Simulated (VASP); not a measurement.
# SrCa (P-6m2) in VASP: single point with LDA

Aim: the single point of SrCa with LDA.

Everything below comes from runs of VASP 6.6.1. Logs are shortened: lines on timing, memory, paths and dates and some standing lists are left out, and cuts for length are marked.

**1. The cell of the first run**

It takes space group P-6m2 (No. 187, hexagonal). The conventional cell has a = 4.128 Å, b = 4.128 Å, c = 6.789 Å, α = 90.00°, β = 90.00°, γ = 120.00°. Within 5.4 Å of Sr (site symmetry -6m2) lie 6 Sr at 4.13 Å and 6 Ca at 4.15 Å. Ca (site symmetry -6m2) has 6 Ca at 4.13 Å and 6 Sr at 4.15 Å within 5.4 Å.

**2. Single point, LDA**

File INCAR:

```
PREC = Accurate ; ENCUT = 500
EDIFF = 1E-6 ; ISMEAR = 1
SIGMA = 0.15 ; LREAL = F
LASPH = T ; NELM = 120
ALGO = Normal ; ISIF = 2
LWAVE = F ; LCHARG = F
NBANDS = 17 ; GGA_COMPAT = F
```

File KPOINTS:

```
regular mesh
0
Gamma
  8 8 5
```

File POSCAR:

```
SrCa
1.0
    4.1283380000      0.0000000000      0.0000000000
   -2.0641690000      3.5752455834      0.0000000000
    0.0000000000      0.0000000000      6.7887450000
Sr Ca
1 1
Direct
    0.6666666667      0.3333333333      0.5000000000
    0.0000000000      0.0000000000      0.0000000000
```

Potentials or basis: VASP PAW LDA potentials, release 64 (Sr_sv, Ca_sv).

On the command line:

```
$ cat potpaw_LDA.64/Sr_sv/POTCAR potpaw_LDA.64/Ca_sv/POTCAR > POTCAR
$ mpirun -np 1 vasp_std > vasp.out
```

OUTCAR:

```text
PREC = Accurate
   ENCUT = 500
   EDIFF = 1E-6
   ISMEAR = 1
   LREAL = F
   LASPH = T
   NELM = 120
   ISIF = 2

 ion  position               nearest neighbor table
   1  0.667  0.333  0.500-   2 4.15   2 4.15   2 4.15   2 4.15   2 4.15   2 4.15
   2  0.000  0.000  0.000-   1 4.15   1 4.15   1 4.15   1 4.15   1 4.15   1 4.15

  LATTYP: Found a hexagonal cell.
 ALAT       =     4.1283380000
 C/A-ratio  =     1.6444256744

  Lattice vectors:

 A1 = (   4.1283380000,   0.0000000000,   0.0000000000)
 A2 = (  -2.0641690000,   3.5752455834,   0.0000000000)
 A3 = (   0.0000000000,   0.0000000000,   6.7887450000)

Analysis of symmetry for initial positions (statically):
=====================================================================
 Subroutine PRICEL returns:
 Original cell was already a primitive cell.

 Routine SETGRP: Setting up the symmetry group for a
 hexagonal supercell.

 Subroutine GETGRP returns: Found 12 space group operations
 (whereof 12 operations were pure point group operations)
 out of a pool of 24 trial point group operations.

The static configuration has the point symmetry D_3h.

Analysis of symmetry for dynamics (positions and initial velocities):
=====================================================================
 Subroutine PRICEL returns:
 Original cell was already a primitive cell.

 Routine SETGRP: Setting up the symmetry group for a
 hexagonal supercell.

 Subroutine GETGRP returns: Found 12 space group operations
 (whereof 12 operations were pure point group operations)
 out of a pool of 24 trial point group operations.

The dynamic configuration has the point symmetry D_3h.

 Subroutine INISYM returns: Found 12 space group operations
 (whereof 12 operations are pure point group operations),
 and found     1 'primitive' translations

----------------------------------------------------------------------------------------

                                     Primitive cell

  volume of cell :     100.2007

  direct lattice vectors                    reciprocal lattice vectors
     4.128338000  0.000000000  0.000000000     0.242228228  0.139850533  0.000000000
    -2.064169000  3.575245583  0.000000000     0.000000000  0.279701066  0.000000000
     0.000000000  0.000000000  6.788745000     0.000000000  0.000000000  0.147302631

  length of vectors
     4.128338000  4.128338000  6.788745000     0.279701066  0.279701066  0.147302631

  position of ions in fractional coordinates (direct lattice)
     0.666666667  0.333333333  0.500000000
     0.000000000  0.000000000  0.000000000

  ion indices of the primitive-cell ions
   primitive index   ion index
                 1           1
                 2           2

----------------------------------------------------------------------------------------

 KPOINTS: regular mesh

Automatic generation of k-mesh.
 Grid dimensions read from file:
 generate k-points for:    8    8    5

 Generating k-lattice:

  Cartesian coordinates                     Fractional coordinates (reciprocal lattice)
     0.030278529  0.017481317  0.000000000     0.125000000  0.000000000  0.000000000
     0.000000000  0.034962633  0.000000000     0.000000000  0.125000000  0.000000000
     0.000000000  0.000000000  0.029460526     0.000000000  0.000000000  0.200000000

  Length of vectors
     0.034962633  0.034962633  0.029460526

  Shift w.r.t. Gamma in fractional coordinates (k-lattice)
     0.000000000  0.000000000  0.000000000

 Subroutine IBZKPT returns following result:
 ===========================================

 Found     30 irreducible k-points:

 Following reciprocal coordinates:
            Coordinates               Weight
  0.000000  0.000000  0.000000      1.000000
  0.125000  0.000000  0.000000      6.000000
  0.250000  0.000000  0.000000      6.000000
  0.375000  0.000000  0.000000      6.000000
  0.500000  0.000000  0.000000      3.000000
  0.125000  0.125000  0.000000      6.000000
[... 16 lines left out ...]
  0.250000  0.000000  0.400000     12.000000
  0.375000  0.000000  0.400000     12.000000
 [... further k-points ...]
   k-points           NKPTS =     30   k-points in BZ     NKDIM =     30   number of bands    NBANDS=     17
   number of dos      NEDOS =    301   number of ions     NIONS =      2
   total plane-waves  NPLWV =  45000
   dimension x,y,z NGX =    30 NGY =   30 NGZ =   50
   dimension x,y,z NGXF=    60 NGYF=   60 NGZF=  100
   ions per type =               1   1
   NGX,Y,Z   is equivalent  to a cutoff of  12.08, 12.08, 12.24 a.u.
   NGXF,Y,Z  is equivalent  to a cutoff of  24.16, 24.16, 24.49 a.u.
 SYSTEM =  unknown system
   PREC   = accura    normal or accurate (medium, high low for compatibility)
   ISTART =      0    job   : 0-new  1-cont  2-samecut
   ICHARG =      2    charge: 1-file 2-atom 10-const
   ISPIN  =      1    spin polarized calculation?
   LNONCOLLINEAR =      F non collinear calculations
   LSORBIT =      F    spin-orbit coupling
   LASPH  =      T    aspherical Exc in radial PAW
   ENCUT  =  500.0 eV  36.75 Ry    6.06 a.u.   7.53  7.53 12.38*2*pi/ulx,y,z
   NELM   =    120;   NELMIN=  2; NELMDL= -5     # of ELM steps
   EDIFF  = 0.1E-05   stopping-criterion for ELM
   LREAL  =      F    real-space projection
   EDIFFG = 0.1E-04   stopping-criterion for IOM
   NSW    =      0    number of steps for IOM
   IBRION =     -1    ionic relax: 0-MD 1-quasi-New 2-CG
   NFREE  =      0    steps in history (QN), initial steepest desc. (CG)
   ISIF   =      2    stress and relaxation
   ISYM   =      2    0-nonsym 1-usesym 2-fastsym
   POTIM  = 0.5000    time-step for ionic-motion
   TEBEG  =    0.0;   TEEND  =   0.0 temperature during run
   PSTRESS=    0.0 pullay stress
   NELECT =      20.0000    total number of electrons
   NUPDOWN=      -1.0000    fix difference up-down
   EMIN   =  10.00;   EMAX   =-10.00  energy-range for DOS
   EFERMI =   0.00;   METHOD = LEGACY
   ISMEAR =     1;   SIGMA  =   0.15  broadening in eV -4-tet -1-fermi 0-gaus
   EFERMI_NEDOS =   21; number of points for ismear=-14 and -15
   IALGO  =     38    algorithm
   IMIX   =      4    mixing-type and parameters
     AMIX     =   0.40;   BMIX     =  1.00
     AMIX_MAG =   1.60;   BMIX_MAG =  1.00
  volume/ion in A,a.u.               =      50.10       338.09
  Fermi-wavevector in a.u.,A,eV,Ry     =   0.956742  1.807979 12.454152  0.915354
  Thomas-Fermi vector in A             =   2.085697
   LORBIT       =      0    0 simple, 1 ext, 2 COOP (PROOUT), +10 PAW based schemes
   GGA     = CA    functional components
   LHFCALC =     F    Hartree Fock is set to
   AEXX    =    0.0000 exact exchange contribution
   IVDW    =     0    specifies the selected vdW correction
   LEPSILON=     F    determine dielectric tensor
   LRPA    =     F    only Hartree local field effects (RPA)
 non-spin polarized calculation
 Methfessel and Paxton  Order N= 1 SIGMA  =   0.15
  energy-cutoff  :      500.00
  volume of cell :      100.20
 maximum number of plane-waves:      2575
   NGX = 15   NGY = 15   NGZ = 25

 number of electron      19.9999998 magnetization

 Free energy of the ion-electron system (eV)
  ---------------------------------------------------
  ext. energy  EPLUGINS =         0.00000000
  ---------------------------------------------------
  free energy    TOTEN  =        -3.96982565 eV

  energy without entropy =       -3.97323740  energy(sigma->0) =       -3.97096290

 E-fermi :   1.5059     XC(G=0):  -7.6436

 val. band max:        1.4504656009   @ k =   0.2500   0.0000   0.0000
 cond. band min:       1.5118512167   @ k =   0.2500   0.1250   0.0000
 fundamental gap:      0.0613856158
 Fermi energy:         1.5058704168

 k-point     1 :       0.0000    0.0000    0.0000
  band No.  band energies     occupation
      1     -40.4769      2.00000
      2     -34.8369      2.00000
      3     -21.7468      2.00000
      4     -21.7119      2.00000
      5     -21.7119      2.00000
      6     -16.9188      2.00000
[... 9 lines left out ...]
     16       4.0616     -0.00000
     17       4.1485     -0.00000

 k-point     2 :       0.1250    0.0000    0.0000
  band No.  band energies     occupation
      1     -40.4763      2.00000
      2     -34.8347      2.00000
      3     -21.7456      2.00000
      4     -21.7206      2.00000
      5     -21.7140      2.00000
      6     -16.9144      2.00000
[... 9 lines left out ...]
     16       3.9464     -0.00000
     17       4.0266     -0.00000

 k-point     3 :       0.2500    0.0000    0.0000
  band No.  band energies     occupation
      1     -40.4747      2.00000
      2     -34.8293      2.00000
      3     -21.7427      2.00000
      4     -21.7415      2.00000
      5     -21.7192      2.00000
      6     -16.9374      2.00000
[... 9 lines left out ...]
     16       4.0480     -0.00000
     17       4.1935     -0.00000

 k-point     4 :       0.3750    0.0000    0.0000
  band No.  band energies     occupation
      1     -40.4732      2.00000
      2     -34.8239      2.00000
      3     -21.7623      2.00000
      4     -21.7398      2.00000
      5     -21.7244      2.00000
      6     -17.0127      2.00000
[... 9 lines left out ...]
     16       4.5898      0.00000
     17       4.7119      0.00000
[... 343 lines left out ...]
      1     -40.4763      2.00000
      2     -34.8347      2.00000
      3     -21.7451      2.00000
      4     -21.7206      2.00000
      5     -21.7140      2.00000
      6     -16.9163      2.00000
[... 9 lines left out ...]
     16       3.8022     -0.00000
     17       4.6893      0.00000

 k-point    23 :       0.2500    0.0000    0.4000
  band No.  band energies     occupation
      1     -40.4747      2.00000
      2     -34.8293      2.00000
      3     -21.7425      2.00000
      4     -21.7416      2.00000
      5     -21.7192      2.00000
      6     -16.9371      2.00000
[... 9 lines left out ...]
     16       3.9732     -0.00000
     17       4.7342      0.00000

 k-point    24 :       0.3750    0.0000    0.4000
  band No.  band energies     occupation
      1     -40.4732      2.00000
      2     -34.8239      2.00000
      3     -21.7624      2.00000
      4     -21.7398      2.00000
      5     -21.7243      2.00000
      6     -17.0123      2.00000
[... 9 lines left out ...]
     16       4.3876     -0.00000
     17       4.9730      0.00000

 [... further k-points ...]

------------------------ aborting loop because EDIFF is reached ----------------------------------------

  FORCE on cell =-STRESS in cart. coord.  units (eV):
  Direction    XX          YY          ZZ          XY          YZ          ZX
  --------------------------------------------------------------------------------------
  -------------------------------------------------------------------------------------
  Total       -1.1320173     -1.1320173     -1.1153384      0.0000000      0.0000000      0.0000000
  in kB      -18.1006027    -18.1006027    -17.8339111      0.0000000      0.0000000      0.0000000
  external PRESSURE =     -18.0117055 kB  Pullay stress =       0.0000000 kB

 VOLUME and BASIS-vectors are now :
 -----------------------------------------------------------------------------
  energy-cutoff  :      500.00
  volume of cell :      100.20
      direct lattice vectors                 reciprocal lattice vectors
     4.128338000  0.000000000  0.000000000     0.242228228  0.139850533  0.000000000
    -2.064169000  3.575245583  0.000000000     0.000000000  0.279701066  0.000000000
     0.000000000  0.000000000  6.788745000     0.000000000  0.000000000  0.147302631

 POSITION                                       TOTAL-FORCE (eV/Angst)
 -----------------------------------------------------------------------------------
      2.06417      1.19175      3.39437         0.000000      0.000000      0.000000
      0.00000      0.00000      0.00000        -0.000000      0.000000      0.000000
 -----------------------------------------------------------------------------------
    total drift:                               -0.000000      0.000000      0.000000

  FREE ENERGIE OF THE ION-ELECTRON SYSTEM (eV)
  ---------------------------------------------------
  free  energy   TOTEN  =        -3.9698256495 eV

  energy  without entropy=       -3.9732374011  energy(sigma->0) =       -3.97096290
```

It took 46 s on 1 thread of Intel Xeon 8481C, shared host; peak memory 0.2 GiB.

What came out:

- Free energy: -3.9698 eV
- Pressure: -1.8 GPa
- Band gap on the k mesh: zero (bands 10 and 11 overlap by 0.25 eV)

The gap in the log of VASP goes by the Fermi energy; the results here count the filled bands.